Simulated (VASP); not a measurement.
# Ti in VASP: single point with PBE+D3(BJ)

Aim: the single point of Ti with PBE+D3(BJ).

Program: VASP 6.6.1. These are calculated values, not measurements. Logs are shortened: lines on timing, memory, paths and dates and some standing lists are left out, and cuts for length are marked.

### 1 The cell of the first run

The cell holds a slab with vacuum, 4 atoms: a = 2.894 Å, b = 2.894 Å, c = 30.765 Å, α = 90.00°, β = 90.00°, γ = 120.00°.

### 2 Single point, PBE+D3(BJ)

Contents of INCAR:

```
PREC = Accurate ; ENCUT = 400
EDIFF = 1E-6 ; ISMEAR = 1
SIGMA = 0.1 ; LREAL = False
LASPH = True ; NELM = 120
ALGO = Normal ; ISIF = 2
LWAVE = False ; LCHARG = True
LDIPOL = True ; IDIPOL = 3
DIPOL = 0.5 0.5 0.337 ; GGA = PE
IVDW = 12 ; LELF = True
LVHAR = True ; LVACPOTAV = True
NBANDS = 32 ; GGA_COMPAT = False
NELMDL = -8
```

Contents of KPOINTS:

```
regular mesh
0
Gamma
  15 15 1
```

Contents of POSCAR:

```
Ti
1.0
    2.8939869520      0.0000000000      0.0000000000
   -1.4469934760      2.5062662187      0.0000000000
    0.0000000000      0.0000000000     30.7653825006
Ti
4
Direct
    0.3333333333      0.6666666667      0.2275284567
    0.6666666667      0.3333333333      0.2978501828
    0.3333333333      0.6666666667      0.3746692893
    0.6666666667      0.3333333333      0.4485740561
```

Potentials or basis: VASP PAW PBE potentials, release 64 (Ti_sv).

Command:

```
cat potpaw_PBE.64/Ti_sv/POTCAR > POTCAR
mpirun -np 1 vasp_std > vasp.out
```

OUTCAR:

```text
PREC = Accurate
   ENCUT = 400
   EDIFF = 1E-6
   ISMEAR = 1
   LREAL = False
   LASPH = True
   NELM = 120
   ISIF = 2
   GGA = PE
   IVDW = 12
   NELMDL = -8
 IVDW          = 12

 ion  position               nearest neighbor table
   1  0.333  0.667  0.228-   2 2.73   2 2.73   2 2.73
   2  0.667  0.333  0.298-   1 2.73   1 2.73   1 2.73   3 2.89   3 2.89   3 2.89
   3  0.333  0.667  0.375-   4 2.82   4 2.82   4 2.82   2 2.89   2 2.89   2 2.89
   4  0.667  0.333  0.449-   3 2.82   3 2.82   3 2.82

  LATTYP: Found a hexagonal cell.
 ALAT       =     2.8939869520
 C/A-ratio  =    10.6307951663

  Lattice vectors:

 A1 = (   2.8939869520,   0.0000000000,   0.0000000000)
 A2 = (  -1.4469934760,   2.5062662187,   0.0000000000)
 A3 = (   0.0000000000,   0.0000000000,  30.7653825006)

Analysis of symmetry for initial positions (statically):
=====================================================================
 Subroutine PRICEL returns:
 Original cell was already a primitive cell.

 Routine SETGRP: Setting up the symmetry group for a
 hexagonal supercell.

 Subroutine GETGRP returns: Found  6 space group operations
 (whereof  6 operations were pure point group operations)
 out of a pool of 24 trial point group operations.

The static configuration has the point symmetry C_3v.

Analysis of symmetry for dynamics (positions and initial velocities):
=====================================================================
 Subroutine PRICEL returns:
 Original cell was already a primitive cell.

 Routine SETGRP: Setting up the symmetry group for a
 hexagonal supercell.

 Subroutine GETGRP returns: Found  6 space group operations
 (whereof  6 operations were pure point group operations)
 out of a pool of 24 trial point group operations.

The dynamic configuration has the point symmetry C_3v.

 Subroutine INISYM returns: Found  6 space group operations
 (whereof  6 operations are pure point group operations),
 and found     1 'primitive' translations

----------------------------------------------------------------------------------------

                                     Primitive cell

  volume of cell :     223.1444

  direct lattice vectors                    reciprocal lattice vectors
     2.893986952  0.000000000  0.000000000     0.345544060  0.199499956  0.000000000
    -1.446993476  2.506266219  0.000000000     0.000000000  0.398999912  0.000000000
     0.000000000  0.000000000 30.765382501     0.000000000  0.000000000  0.032504065

  length of vectors
     2.893986952  2.893986952 30.765382501     0.398999912  0.398999912  0.032504065

  position of ions in fractional coordinates (direct lattice)
     0.333333333  0.666666667  0.227528457
     0.666666667  0.333333333  0.297850183
     0.333333333  0.666666667  0.374669289
     0.666666667  0.333333333  0.448574056

  ion indices of the primitive-cell ions
   primitive index   ion index
                 1           1
                 2           2
                 3           3
                 4           4

----------------------------------------------------------------------------------------

 KPOINTS: regular mesh

Automatic generation of k-mesh.
 Grid dimensions read from file:
 generate k-points for:   15   15    1

 Generating k-lattice:

  Cartesian coordinates                     Fractional coordinates (reciprocal lattice)
     0.023036271  0.013299997  0.000000000     0.066666667  0.000000000  0.000000000
     0.000000000  0.026599994  0.000000000     0.000000000  0.066666667  0.000000000
     0.000000000  0.000000000  0.032504065     0.000000000  0.000000000  1.000000000

  Length of vectors
     0.026599994  0.026599994  0.032504065

  Shift w.r.t. Gamma in fractional coordinates (k-lattice)
     0.000000000  0.000000000  0.000000000

 Subroutine IBZKPT returns following result:
 ===========================================

 Found     27 irreducible k-points:

 Following reciprocal coordinates:
            Coordinates               Weight
  0.000000  0.000000  0.000000      1.000000
  0.066667 -0.000000  0.000000      6.000000
  0.133333  0.000000  0.000000      6.000000
  0.200000  0.000000  0.000000      6.000000
  0.266667  0.000000  0.000000      6.000000
  0.333333  0.000000  0.000000      6.000000
[... 16 lines left out ...]
  0.333333  0.200000  0.000000     12.000000
  0.400000  0.200000  0.000000      6.000000
 [... further k-points ...]
   k-points           NKPTS =     27   k-points in BZ     NKDIM =     27   number of bands    NBANDS=     32
   number of dos      NEDOS =    301   number of ions     NIONS =      4
   total plane-waves  NPLWV =  84000
   dimension x,y,z NGX =    20 NGY =   20 NGZ =  210
   dimension x,y,z NGXF=    40 NGYF=   40 NGZF=  420
   ions per type =               4
   NGX,Y,Z   is equivalent  to a cutoff of  11.49, 11.49, 11.35 a.u.
   NGXF,Y,Z  is equivalent  to a cutoff of  22.98, 22.98, 22.70 a.u.
 SYSTEM =  unknown system
   PREC   = accura    normal or accurate (medium, high low for compatibility)
   ISTART =      0    job   : 0-new  1-cont  2-samecut
   ICHARG =      2    charge: 1-file 2-atom 10-const
   ISPIN  =      1    spin polarized calculation?
   LNONCOLLINEAR =      F non collinear calculations
   LSORBIT =      F    spin-orbit coupling
   LASPH  =      T    aspherical Exc in radial PAW
   ENCUT  =  400.0 eV  29.40 Ry    5.42 a.u.   4.72  4.72 50.17*2*pi/ulx,y,z
   NELM   =    120;   NELMIN=  2; NELMDL= -8     # of ELM steps
   EDIFF  = 0.1E-05   stopping-criterion for ELM
   LREAL  =      F    real-space projection
   EDIFFG = 0.1E-04   stopping-criterion for IOM
   NSW    =      0    number of steps for IOM
   IBRION =     -1    ionic relax: 0-MD 1-quasi-New 2-CG
   NFREE  =      0    steps in history (QN), initial steepest desc. (CG)
   ISIF   =      2    stress and relaxation
   ISYM   =      2    0-nonsym 1-usesym 2-fastsym
   POTIM  = 0.5000    time-step for ionic-motion
   TEBEG  =    0.0;   TEEND  =   0.0 temperature during run
   PSTRESS=    0.0 pullay stress
   NELECT =      48.0000    total number of electrons
   NUPDOWN=      -1.0000    fix difference up-down
   EMIN   =  10.00;   EMAX   =-10.00  energy-range for DOS
   EFERMI =   0.00;   METHOD = LEGACY
   ISMEAR =     1;   SIGMA  =   0.10  broadening in eV -4-tet -1-fermi 0-gaus
   EFERMI_NEDOS =   21; number of points for ismear=-14 and -15
   IALGO  =     38    algorithm
   IMIX   =      4    mixing-type and parameters
     AMIX     =   0.40;   BMIX     =  1.00
     AMIX_MAG =   1.60;   BMIX_MAG =  1.00
  volume/ion in A,a.u.               =      55.79       376.46
  Fermi-wavevector in a.u.,A,eV,Ry     =   0.980904  1.853640 13.091156  0.962173
  Thomas-Fermi vector in A             =   2.111870
   LORBIT       =      0    0 simple, 1 ext, 2 COOP (PROOUT), +10 PAW based schemes
   GGA     = PE    functional components
   LHFCALC =     F    Hartree Fock is set to
   AEXX    =    0.0000 exact exchange contribution
   IVDW    =    12    specifies the selected vdW correction
   LEPSILON=     F    determine dielectric tensor
   LRPA    =     F    only Hartree local field effects (RPA)
 non-spin polarized calculation
 Methfessel and Paxton  Order N= 1 SIGMA  =   0.10
  energy-cutoff  :      400.00
  volume of cell :      223.14
 maximum number of plane-waves:      4097
 NGX is ok and might be reduce to    20

 dipolmoment           0.000000      0.000000     -0.005648 electrons x Angstroem

 number of electron      47.9999997 magnetization

 dipolmoment           0.000000      0.000000      0.003241 electrons x Angstroem

 Free energy of the ion-electron system (eV)
  ---------------------------------------------------
  ext. energy  EPLUGINS =         0.00000000
  ---------------------------------------------------
  free energy    TOTEN  =       -29.44812807 eV

  energy without entropy =      -29.44786987  energy(sigma->0) =      -29.44804201

 E-fermi :  -0.4367     XC(G=0):  -4.1995

 val. band max:       -0.4382039141   @ k =   0.2667   0.0000   0.0000
 cond. band min:      -0.4346004417   @ k =   0.3333   0.0000   0.0000
 fundamental gap:      0.0036034724
 Fermi energy:        -0.4366911142

 k-point     1 :       0.0000    0.0000    0.0000
  band No.  band energies     occupation
      1     -57.3345      2.00000
      2     -57.2829      2.00000
      3     -57.1064      2.00000
      4     -57.0178      2.00000
      5     -33.8395      2.00000
      6     -33.7522      2.00000
[... 24 lines left out ...]
     31       0.6484     -0.00000
     32       0.6961     -0.00000

 k-point     2 :       0.0667   -0.0000    0.0000
  band No.  band energies     occupation
      1     -57.3305      2.00000
      2     -57.2786      2.00000
      3     -57.1027      2.00000
      4     -57.0150      2.00000
      5     -33.8311      2.00000
      6     -33.7480      2.00000
[... 24 lines left out ...]
     31       0.5532     -0.00000
     32       0.7138     -0.00000

 k-point     3 :       0.1333    0.0000    0.0000
  band No.  band energies     occupation
      1     -57.3192      2.00000
      2     -57.2663      2.00000
      3     -57.0920      2.00000
      4     -57.0072      2.00000
      5     -33.8072      2.00000
      6     -33.7370      2.00000
[... 24 lines left out ...]
     31       0.7109     -0.00000
     32       0.7336     -0.00000

 k-point     4 :       0.2000    0.0000    0.0000
  band No.  band energies     occupation
      1     -57.3025      2.00000
      2     -57.2483      2.00000
      3     -57.0762      2.00000
      4     -56.9958      2.00000
      5     -33.7723      2.00000
      6     -33.7233      2.00000
[... 654 lines left out ...]
     31       1.5833      0.00000
     32       1.8147      0.00000

 k-point    23 :       0.3333    0.2000    0.0000
  band No.  band energies     occupation
      1     -57.2377      2.00000
      2     -57.1777      2.00000
      3     -57.0128      2.00000
      4     -56.9539      2.00000
      5     -33.7420      2.00000
      6     -33.7193      2.00000
[... 24 lines left out ...]
     31       1.6519      0.00000
     32       2.1077      0.00000

 k-point    24 :       0.4000    0.2000    0.0000
  band No.  band energies     occupation
      1     -57.2343      2.00000
      2     -57.1740      2.00000
      3     -57.0094      2.00000
      4     -56.9518      2.00000
      5     -33.7506      2.00000
      6     -33.7245      2.00000
[... 24 lines left out ...]
     31       1.6989      0.00000
     32       2.2812      0.00000

 [... further k-points ...]

------------------------ aborting loop because EDIFF is reached ----------------------------------------

 Edisp (eV)   -1.86298

 E8    (eV) :    -0.9161

  FORCE on cell =-STRESS in cart. coord.  units (eV):
  Direction    XX          YY          ZZ          XY          YZ          ZX
  --------------------------------------------------------------------------------------
  -------------------------------------------------------------------------------------
  Total      -1.49992    -1.49992    -1.55922     0.00000    -0.00000     0.00000
  in kB     -10.76944   -10.76944   -11.19519     0.00000    -0.00000     0.00000
  external pressure =      -10.91 kB  Pullay stress =        0.00 kB

 VOLUME and BASIS-vectors are now :
 -----------------------------------------------------------------------------
  energy-cutoff  :      400.00
  volume of cell :      223.14
      direct lattice vectors                 reciprocal lattice vectors
     2.893986952  0.000000000  0.000000000     0.345544060  0.199499956  0.000000000
    -1.446993476  2.506266219  0.000000000     0.000000000  0.398999912  0.000000000
     0.000000000  0.000000000 30.765382501     0.000000000  0.000000000  0.032504065

 POSITION                                       TOTAL-FORCE (eV/Angst)
 -----------------------------------------------------------------------------------
     -0.00000      1.67084      7.00000         0.000000      0.000000      0.015486
      1.44699      0.83542      9.16347         0.000000     -0.000000     -0.029219
     -0.00000      1.67084     11.52684        -0.000000     -0.000000      0.513585
      1.44699      0.83542     13.80055         0.000000      0.000000     -0.499852
 -----------------------------------------------------------------------------------
    total drift:                               -0.000000     -0.000000     -0.001465

  FREE ENERGIE OF THE ION-ELECTRON SYSTEM (eV)
  ---------------------------------------------------
  free  energy   TOTEN  =       -31.3111050132 eV

  energy  without entropy=      -31.3108468098  energy(sigma->0) =      -31.31101895

 vacuum level on the upper side and lower side of the slab         4.129         4.048
```

It took 6.8 min on 1 thread of Intel Xeon 8481C, shared host; peak memory 0.33 GiB.

What came out:

- Free energy: -31.3111 eV
- Largest force: 0.514 eV/Å
- Band gap on the k mesh: zero (bands 24 and 25 overlap by 1.04 eV)
- Dispersion energy per atom: -0.466 eV

Forces on the atoms (eV/Å):
```
Ti   0.000  0.000  0.015
Ti   0.000  0.000 -0.029
Ti   0.000  0.000  0.514
Ti   0.000  0.000 -0.500
```

Levels at points of the mesh, in eV from the Fermi level:
```tsv
k point	band 22	band 23	band 24	band 25	band 26	band 27
(0.00, 0.00, 0.00)	-0.04	0.51	0.54	0.68	0.68	0.74
```
